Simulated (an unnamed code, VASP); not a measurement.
**GaSb in VASP and in the unnamed code**

```xyz
2
Lattice="0.0000 3.0244 3.0244 3.0244 0.0000 3.0244 3.0244 3.0244 0.0000" Properties=species:S:1:pos:R:3 pbc="T T T"
Ga    0.0000    0.0000    0.0000
Sb    1.5122    1.5122    1.5122
```

Alike in both runs: task relaxation of cell and atoms; functional LDA; k mesh 8 × 8 × 8; occupations gaussian, width 0.01 eV; no spin polarisation.

|  | VASP | unnamed code |
| --- | --- | --- |
| version | VASP 6.6.1 | unnamed code |
| potentials or method | VASP PAW LDA potentials, release 64 (Ga_d, Sb), cutoff 600 eV | scalar-relativistic, plane waves, PAW |
| valence electrons in the cell | 18 | 28 |

|  | VASP | unnamed code | unnamed code less VASP |
| --- | --- | --- | --- |
| gap on the k mesh at the Fermi level, each at its own relaxed structure (eV) | 0.10 | 0.08 | -0.022 |
| relaxed volume (Å³/atom) | 27.75 | 27.64 | -0.108 |
| relaxed cell length with the largest relative difference (Å) | 4.281 | 4.276 | -0.0056 |

LDA's correlation is that of Perdew and Zunger in VASP and of Perdew and Wang (1992) in the unnamed code. VASP's potentials hold 18 valence electrons a cell and the unnamed code's 28, so a difference there can come from the potentials and not from the codes.

Neither program's run includes spin-orbit coupling.

How long it took:

|  | VASP | unnamed code |
| --- | --- | --- |
| wall time | not given | 2.7 s |
| run on | 1 core | 4 threads |
| processor | Intel Xeon Platinum 8175M (Skylake/Cascade Lake) | Intel Xeon 6975P-C (Granite Rapids) |
| launch command | `mpirun -np 1 vasp_std > vasp.out` | `dft run input.yaml --threads 4 --pin off --max-ram 10240MiB --backend cpu --events-out ev --progress --plain --runs-dir out` |

Each time is that of a single run on a host shared with other jobs, which can slow it. The unnamed code's time covers its whole relaxation, of 3 steps. The unnamed code was a development build. These times show the scale of the cost.
